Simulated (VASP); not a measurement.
Write the native input for VASP 6.6.1 that does the following.

```yaml
Task: single point
Functional: LDA
Potentials_or_basis: VASP PAW LDA potentials, release 64 (Al, Ga_d, N)
Cutoff: 600 eV
k_mesh: 7 × 7 × 2
Occupations: gaussian, width 0.05 eV
Spin: no spin polarisation
Dipole_correction: no
Further_INCAR_settings: ALGO = Normal; EDIFF = 1e-06; NBANDS = 51
```

The structure of AlGaN2 lies in POSCAR:

```
AlGaN2
1.0
   -3.1152864692      0.0000000000      0.0000000000
    0.0000000000     -3.1152864692      0.0000000000
    0.0000000000     -0.9345859408     13.1529905387
Al Ga N
3 3 6
Direct
    0.5000000000      0.4629900000      0.1233666667
    0.5000000000      0.3629900000      0.4567000000
    0.5000000000      0.2629900000      0.7900333333
    1.0000000000      0.9129900000      0.2900333333
    1.0000000000      0.8129900000      0.6233666667
    1.0000000000      0.7129900000      0.9567000000
    0.5000000000      0.9389848675      0.2033837749
    0.5000000000      0.8389848675      0.5367171082
    0.5000000000      0.7389848675      0.8700504416
    0.0000000000      0.4869951325      0.0433495584
    0.0000000000      0.3869951325      0.3766828918
    0.0000000000      0.2869951325      0.7100162251
```

This cell differs from its parent crystal: the part above a cut slid along it.

The input as run:

INCAR

```
SYSTEM = AlGaN2
  PREC = Accurate
  ENCUT = 600
  EDIFF = 1E-6
  ISMEAR = 0
  SIGMA = 0.05
  LREAL = .FALSE.
  LASPH = .TRUE.
  NELM = 120
  ALGO = Normal
  ISIF = 2
  LWAVE = .FALSE.
  LCHARG = .TRUE.
  LELF = .TRUE.
  LVHAR = .TRUE.
  NBANDS = 51
  GGA_COMPAT = .FALSE.
```

KPOINTS

```
regular mesh
0
G
  7 7 2
  0 0 0
```

Potentials or basis: VASP PAW LDA potentials, release 64 (Al, Ga_d, N).

Launch:

```console
$ cat potpaw_LDA.64/Al/POTCAR potpaw_LDA.64/Ga_d/POTCAR potpaw_LDA.64/N/POTCAR > POTCAR
$ mpirun -np 1 vasp_std > vasp.out
```

It gave:

| Property | Result |
| --- | --- |
| Pressure | 26.5 GPa |
| Largest force | 45.521 eV/Å |
| Band gap on the k mesh | 2.77 eV |

Caveat: the cell differs from its parent crystal (the part above a cut slid along it); atoms lie so close that the PAW spheres overlap strongly, which falsifies energies and pressures; the stress differs along the axes, from 0 to 61 GPa; forces of over 1 eV/Å act on the atoms, so gaps and moduli don't describe the material at rest.

It took 5.7 min on 1 thread of Oxide Virtual Turin-like Processor (shared host), peak memory 0.32 GiB.
